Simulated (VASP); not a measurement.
Runs of VASP 6.6.1 on ZnSe. It takes space group Fm-3m (No. 225, cubic). The conventional cell has a = 5.318 Å, b = 5.318 Å, c = 5.318 Å, α = 90.00°, β = 90.00°, γ = 90.00°. Within 3.5 Å of Zn (site symmetry m-3m) lie 6 Se at 2.66 Å. Within 3.5 Å of Se (site symmetry m-3m) lie 6 Zn at 2.66 Å. 

| level | spin | k mesh | cutoff (eV) | gap on the mesh (eV) | pressure (GPa) |
| --- | --- | --- | --- | --- | --- |
| r2SCAN | off | 8 × 8 × 8 | 550 | none | 0.1 |
| PBE | off | 8 × 8 × 8 | 500 | none | 2.3 |
| r2SCAN | off | 6 × 6 × 6 | 550 | none | 0.2 |
| PBE | non-collinear, zero start, SOC | 6 × 6 × 6 | 500 | - | (a) |

Alike in all rows: task single point; potentials or basis VASP PAW PBE potentials, release 64 (Zn, Se); cell as given; smearing fermi-dirac 0.02 eV.

Question: Fill in the values left out.

Answer: (a) 2.5.

Caveats: the structure was generated, so it needn't be the stable form of ZnSe; semilocal functionals underestimate gaps, and a narrow one can read as zero (at least some runs); the PAW data sets were made with another functional, which shifts forces and pressure a little (at least some runs).

A k mesh can miss the band edges, and rows without SOC leave out spin-orbit coupling on Se.

A gap of «none» marks levels without a gap at the run's occupations.

Wall times with 2 atoms in the input: PBE single point, 13 s; PBE single point with spin-orbit coupling, 34 s; r2SCAN single point (2 runs), 49 to 88 s each. They ran on one MPI rank of AMD EPYC 7R43 (Zen 3). Launch command of the longest: `mpirun -np 1 vasp_std > vasp.out`. This isn't a like-for-like benchmark. The hosts were shared with other jobs.
